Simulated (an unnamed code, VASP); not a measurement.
# SnS2: VASP beside the unnamed code

The input POSCAR:

```
SnS2
1.0
    3.5143246143      0.0000000000      0.0000000000
   -1.7571623071      3.0434943931      0.0000000000
    0.0000000000      0.0000000000      5.7233096226
Sn S
1 2
Direct
    0.0000000000      0.0000000000      0.0000000000
    0.3333333333      0.6666666667      0.2622597457
    0.6666666667      0.3333333333      0.7377402543
```

INCAR.step1

```
SYSTEM = SnS2
ALGO = Normal
EDIFF = 1E-5
ENCUT = 400
GGA = PE
GGA_COMPAT = .FALSE.
ISIF = 2
ISMEAR = 0
LASPH = .TRUE.
LCHARG = .FALSE.
LREAL = .FALSE.
LWAVE = .TRUE.
NBANDS = 20
NELM = 120
PREC = Accurate
SIGMA = 0.01
```

File INCAR.step2:

```
SYSTEM = SnS2
ALGO = Normal
EDIFF = 1E-6
ENCUT = 400
GGA = PE
GGA_COMPAT = .FALSE.
HFSCREEN = 0.2079
ISIF = 2
ISMEAR = 0
ISTART = 1
LASPH = .TRUE.
LCHARG = .FALSE.
LHFCALC = .TRUE.
LREAL = .FALSE.
LWAVE = .FALSE.
NBANDS = 20
NELM = 120
PREC = Accurate
PRECFOCK = Normal
SIGMA = 0.01
```

KPOINTS

```
k-points
0
G
  6 6 4
  0 0 0
```

Input for the unnamed code:

```yaml
crystal:
  lattice:
    - [3.5143246143, 0.0, 0.0]
    - [-1.7571623071, 3.0434943931, 0.0]
    - [0.0, 0.0, 5.7233096226]
  atoms:
    - { symbol: Sn, position: [0.0, 0.0, 0.0] }
    - { symbol: S, position: [0.3333333333, 0.6666666667, 0.2622597457] }
    - { symbol: S, position: [0.6666666667, 0.3333333333, 0.7377402543] }
kpoints:
  mp_grid: { grid: [6, 6, 4] }
  band_path:
    path:
      - [0.0, 0.0, 0.0]
      - [0.5, 0.0, 0.0]
      - [0.3333333333, 0.3333333333, 0.0]
      - [0.0, 0.0, 0.5]
      - [0.5, 0.0, 0.5]
      - [0.3333333333, 0.3333333333, 0.5]
      - [0.0, -0.5, 0.25]
      - [0.0, 0.138021, -0.158854]
      - [0.0, 0.450521, 0.341146]
    npoints: 1
hamiltonian:
  xc: hse06
scf:
  occupations: { method: fixed }
  n_extra_bands: 4
output:
  forces: true
  stress: true
  eigenvalues: true
```

Change from the starting cell: hydrostatic strain -4.0%.

Alike in both runs: task single point; functional HSE06; k mesh 6 × 6 × 4; no spin polarisation.

```csv
,VASP,unnamed code
version,VASP 6.6.1,unnamed code
potentials or method,"VASP PAW PBE potentials, release 64 (Sn_d, S)","plane waves, PAW"
plane-wave cutoff (eV),400,420
occupations,"gaussian, width 0.01 eV",fixed
valence electrons in the cell,26,26
```

The unnamed code gave:

```
gap on the k mesh at the Fermi level (eV)                     : 2.36
pressure (GPa)                                                : 7.3
traceless stress, the component that is largest in VASP (GPa) : -3.96
rms of the force components (eV/Å)                            : 0.112
```

Problem. Which values does VASP return?

Solution. gap on the k mesh at the Fermi level (eV): 2.36; pressure (GPa): 7.1; traceless stress, the component that is largest in VASP (GPa): -3.96; rms of the force components (eV/Å): 0.120.

Atom by atom the forces differ by 0.007 eV/Å (rms over components). The unnamed code's warnings: stress exchange threshold loose, stress scf threshold loose.

Time and hardware:

|  | VASP | unnamed code |
| --- | --- | --- |
| wall time | not given | 19 s |
| run on | 1 core | 2 threads |
| processor | AMD EPYC 9R45 (Zen 5) | AMD EPYC 7R13 (Zen 3) |
| GPUs | none | 1 NVIDIA H100 GPU |
| launch command | `mpirun -np 1 vasp_std > vasp.out` | not recorded |

Each run was timed once on a shared host, so it is rough. A run may also have computed things that aren't shown. The unnamed code was a development build.
